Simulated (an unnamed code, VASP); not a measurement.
## One calculation of Sb2Se3, two programs

```
Sb Se
1.0
    11.79400    0.00000    0.00000
     0.00000    3.98600    0.00000
     0.00000    0.00000   11.64800
Sb Se
8 12
Direct
  0.52548 0.25000 0.17224
  0.97452 0.75000 0.67224
  0.02548 0.25000 0.32776
  0.47452 0.75000 0.82776
  0.64832 0.75000 0.46132
  0.85168 0.25000 0.96132
  0.14832 0.75000 0.03868
  0.35168 0.25000 0.53868
  0.62797 0.75000 0.05380
  0.87203 0.25000 0.55380
  0.12797 0.75000 0.44620
  0.37203 0.25000 0.94620
  0.71406 0.25000 0.30528
  0.78594 0.75000 0.80528
  0.21406 0.25000 0.19472
  0.28594 0.75000 0.69472
  0.44455 0.75000 0.36983
  0.05545 0.25000 0.86983
  0.94455 0.75000 0.13017
  0.55545 0.25000 0.63017
```

Alike in both runs: functional PBE; k mesh 3 × 7 × 3; occupations fermi-dirac, width 0.02 eV; no spin polarisation.

The unnamed code relaxed the structure, and its values are those at the end. VASP's run is a single point on that final structure, the one shown.

|  | VASP | unnamed code |
| --- | --- | --- |
| version | VASP 6.6.1 | unnamed code |
| potentials or method | VASP PAW PBE potentials, release 64 (Sb, Se) | plane-wave PAW, scalar-relativistic |
| plane-wave cutoff (eV) | 520 | 420 |
| valence electrons in the cell | 112 | 312 |

|  | VASP | unnamed code | unnamed code less VASP |
| --- | --- | --- | --- |
| gap on the k mesh at the Fermi level (eV) | 0.92 | 0.93 | +0.018 |
| pressure (GPa) | 1.5 | 1.5 | 0.00 |
| rms of the force components (eV/Å) | 0.015 | 0.007 | -0.0086 |

The functional is the same, so the differences come from potentials, cutoffs and numerics. VASP's potentials hold 112 valence electrons a cell and the unnamed code's 312, so a difference there can come from the potentials and not from the codes. The unnamed code's warnings: stress scf threshold loose.

Spin-orbit coupling is off throughout.

Time and hardware:

- unnamed code: 5.3 min of wall time on 2 threads of an Intel Xeon at 2.5 GHz (Skylake/Cascade Lake), started by `dft run input.yaml --threads 2 --pin off --max-ram 5120MiB --backend cpu --events-out ev --progress --plain --runs-dir out`.

Each run was timed once on a host shared with other jobs, which can slow it. The unnamed code's time covers its whole relaxation, of 4 steps. The unnamed code was a development build. These times show the scale of the cost.
